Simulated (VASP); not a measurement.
Here is a VASP 6.6.1 calculation.

The input INCAR:

```
SYSTEM = Li2O
  PREC = Accurate
  ENCUT = 750
  EDIFF = 1E-6
  ISMEAR = -1
  SIGMA = 0.05
  LREAL = .FALSE.
  LASPH = .TRUE.
  NELM = 120
  ALGO = Normal
  ISIF = 2
  LWAVE = .FALSE.
  LCHARG = .TRUE.
  GGA = PS
  LELF = .TRUE.
  LVHAR = .TRUE.
  NBANDS = 13
  GGA_COMPAT = .FALSE.
```

The input KPOINTS:

```
Automatic mesh
0
G
  10 10 10
  0 0 0
```

The input POSCAR:

```
Li2O
1.0
    0.0000000000      2.3112374390      2.3112374390
    2.3112374390      0.0000000000      2.3112374390
    2.3112374390      2.3112374390      0.0000000000
O Li
1 2
Direct
    0.0000000000      0.0000000000      0.0000000000
    0.2500000000      0.2500000000      0.2500000000
    0.7500000000      0.7500000000      0.7500000000
```

Potentials or basis: VASP PAW PBE potentials, release 64 (O, Li_sv).

Run with:

```sh
$ cat potpaw_PBE.64/O/POTCAR potpaw_PBE.64/Li_sv/POTCAR > POTCAR
$ mpirun -np 1 vasp_std > vasp.out
```

Problem. Predict the band gap on the k mesh.

Solution. 4.82 eV (least direct gap 5.14 eV).

Problem. What does it give for the pressure?

Solution. -2.1 GPa.

Caveat: the PAW data sets were made with another functional, which shifts forces and pressure a little. A k mesh can miss the band edges.

The PBEsol single point behind this (3 atoms in its input) needed 23 s on one MPI rank of Intel Xeon Platinum 8488C (Sapphire Rapids). The host was shared, so the time is rough.
